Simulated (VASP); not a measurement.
EuS, 2 atoms in the cell. Symmetry: Fm-3m, No. 225, cubic system. Conventional cell: a = 5.876 Å, b = 5.876 Å, c = 5.876 Å, α = 90.00°, β = 90.00°, γ = 90.00°. Within 3.9 Å of Eu (site symmetry m-3m) lie 6 S at 2.94 Å. Within 3.9 Å of S (site symmetry m-3m) lie 6 Eu at 2.94 Å. 

| Item | Value |
| --- | --- |
| Program | VASP 6.6.1 |
| Task | single point |
| Functional | r2SCAN |
| Potentials or basis | VASP PAW PBE potentials, release 64 (Eu, S) |
| Cutoff | 800 eV |
| k mesh | 8 × 8 × 8 |
| Occupations | fermi-dirac, width 0.05 eV |
| Spin | collinear spin, ferromagnetic start |
| Starting moments | [7.0, 0.0] μB |
| Dipole correction | no |
| Further INCAR settings | ALGO = Normal; EDIFF = 1e-06; NBANDS = 22 |

Potentials or basis: VASP PAW PBE potentials, release 64 (Eu, S).

Launch:

```bash
$ cat potpaw_PBE.64/Eu/POTCAR potpaw_PBE.64/S/POTCAR > POTCAR
$ cp INCAR.step1 INCAR
$ mpirun -np 1 vasp_std > vasp.out
$ cp INCAR.step2 INCAR
$ mpirun -np 1 vasp_std > vasp.out
```

Hardware: 1 thread of Intel(R) Xeon(R) Platinum 8488C (Sapphire Rapids), with other jobs on the host.

Q: How long does it take, and how much memory?

A: It took 6.5 min on 1 thread of Intel(R) Xeon(R) Platinum 8488C (Sapphire Rapids), on a shared host, peak memory 0.39 GiB. Counts: k points 29.
